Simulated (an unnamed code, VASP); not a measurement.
**Na8F9: VASP beside the unnamed code**

```
Na F
1.0
     0.00000    4.69998   -4.69998
     4.69998    4.69998    0.00000
     4.69998    0.00000   -4.69998
Na F
8 9
Cartesian
  2.2888 2.2871 -4.6155
  4.5672 4.6981 -4.7083
  2.2886 0.0910 -2.4196
  4.7870 2.2873 -2.4181
  -0.1664 2.3120 -2.3945
  2.3595 4.4309 -2.1732
  0.0610 0.0428 0.0375
  2.3585 2.5323 -0.2745
  4.6282 4.6665 -2.3532
  2.3080 2.2876 -2.4185
  4.6277 7.0527 -4.7393
  2.3060 4.5168 -4.8898
  7.0060 4.7200 -4.6862
  4.6257 2.3811 -4.7774
  7.0277 7.3866 -6.7201
  4.6247 4.6283 -7.0248
  6.7273 6.0062 -8.0987
```

Alike in both runs: functional PBE; k mesh 2 × 2 × 2; occupations gaussian, width 0.02 eV; collinear spin.

The unnamed code relaxed the structure, and its values are those at the end. VASP's run is a single point on that final structure, the one shown.

|  | VASP | unnamed code |
| --- | --- | --- |
| version | VASP 6.6.1 | unnamed code |
| potentials or method | VASP PAW PBE potentials, release 64 (Na_pv, F) | scalar-relativistic, plane waves, PAW |
| plane-wave cutoff (eV) | 520 | 420 |
| valence electrons in the cell | 119 | 135 |

VASP gave:

| Item | Value |
| --- | --- |
| gap on the k mesh at the Fermi level (eV) | 0.74 |
| least direct gap on the mesh (eV) | 1.08 |
| rms of the force components (eV/Å) | 0.005 |
| net moment per atom (μB) | 0.06 |
| size of the moment on the site where the two differ most (μB) | 0.45 |

Task: Estimate the unnamed code's values.

Result: gap on the k mesh at the Fermi level (eV): 0.73; least direct gap on the mesh (eV): 1.08; rms of the force components (eV/Å): 0.005; net moment per atom (μB): 0.06; size of the moment on the site where the two differ most (μB): 0.47.

Site moments also hang on the region over which each program counts them. With one functional, cell and mesh, what is left measures potentials, basis and numerics. VASP's potentials hold 119 valence electrons a cell and the unnamed code's 135, so a difference there can come from the potentials and not from the codes.

The k mesh is coarse, so the values compare programs but aren't converged.

How long it took:

|  | VASP | unnamed code |
| --- | --- | --- |
| wall time | not given | 40 s |
| run on | 1 core | 4 threads |
| processor | Intel Xeon Platinum 8259CL (Skylake/Cascade Lake) | Arm Neoverse V2 |
| launch command | `mpirun -np 1 vasp_std > vasp.out` | `dft run input.yaml --threads 4 --pin off --max-ram 8192MiB --backend cpu --events-out ev --progress --plain --runs-dir out` |

Each run was timed once on a host shared with other jobs, which can slow it. The unnamed code's time covers its whole relaxation, of 10 steps. The unnamed code was a development build.
